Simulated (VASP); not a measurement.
Wanted: the native input for a VASP 6.6.1 run.

```yaml
Task: relaxation of the atoms
Functional: PBE
Potentials_or_basis: VASP PAW PBE potentials, release 64 (Si, C, H)
Cutoff: 520 eV
k_mesh: 9 × 9 × 1
Occupations: gaussian, width 0.03 eV
Spin: no spin polarisation
Dipole_correction: yes
Further_INCAR_settings: LREAL = Auto; ALGO = Normal; EDIFF = 1e-07; IBRION = 2; EDIFFG = -0.01; NSW = 80
```

The structure of Si5H3C lies in POSCAR:

```
Si5H3C
1.0
    3.8678262877      0.0000000000      0.0000000000
   -1.9339130936      3.3496358637      0.0000000000
    0.0000000000      0.0000000000     31.9417460230
Si C H
10 2 6
Direct
    0.0000000000      0.0000000000      0.2899027496
    0.6666670000      0.3333330000      0.3146202584
    0.6666670000      0.3333330000      0.3887727846
    0.3333330000      0.6666670000      0.4134902934
    0.3333330000      0.6666670000      0.4876428196
    0.0000000000      0.0000000000      0.5123603283
    0.0000000000      0.0000000000      0.5865097066
    0.6666670000      0.3333330000      0.6112272154
    0.6666670000      0.3333330000      0.6853797416
    0.3333330000      0.6666670000      0.7100972504
    0.3333330000      0.6666670000      0.7692674660
    0.0000000000      0.0000000000      0.2307325340
    0.5996324466      0.6666670000      0.7808510532
    0.3333320745      0.9329646026      0.7808510532
    0.0670344789      0.4003693974      0.7808510532
   -0.2662994466      0.0000000000      0.2191489468
    0.0000009255     -0.2662976026      0.2191489468
    0.2662985211      0.2662976026      0.2191489468
```

One way to write it, as run:

INCAR

```
SYSTEM = Si5H3C
PREC     = Accurate       ! precision mode
ENCUT    = 520            ! plane-wave cutoff, eV
EDIFF    = 1E-7           ! SCF threshold, eV
ISMEAR   = 0              ! smearing method
SIGMA    = 0.03           ! smearing width, eV
LREAL    = Auto         
LASPH    = .True.         ! aspherical terms in the spheres
NELM     = 100            ! most SCF steps
ALGO     = Normal         ! electronic algorithm
ISIF     = 2              ! what is computed and relaxed
LWAVE    = .False.        ! write WAVECAR
LCHARG   = .False.        ! write CHGCAR
LDIPOL   = .True.       
IDIPOL   = 3            
DIPOL    = 0.5 0.5 0.500
GGA      = PE             ! functional
IBRION   = 2              ! ionic algorithm
NSW      = 80             ! ionic steps
EDIFFG   = -0.01          ! ionic threshold
```

KPOINTS

```
Automatic mesh
0
Gamma
  9 9 1
  0 0 0
```

Potentials or basis: VASP PAW PBE potentials, release 64 (Si, C, H).

Launch:

```sh
$ cat potpaw_PBE.64/Si/POTCAR potpaw_PBE.64/C/POTCAR potpaw_PBE.64/H/POTCAR > POTCAR
$ mpirun -np 1 vasp_std > vasp.out
```

Results of the run:

The energy gained by relaxing is 2.4 meV/atom, the ionic steps are 34 and the largest force after relaxing is 0.006 eV/Å. The band gap on the k mesh is 0.89 eV (least direct gap 1.54 eV).

It took 95 min on 1 thread of Intel(R) Xeon(R) 6975P-C (Granite Rapids) (shared host), peak memory 0.61 GiB.
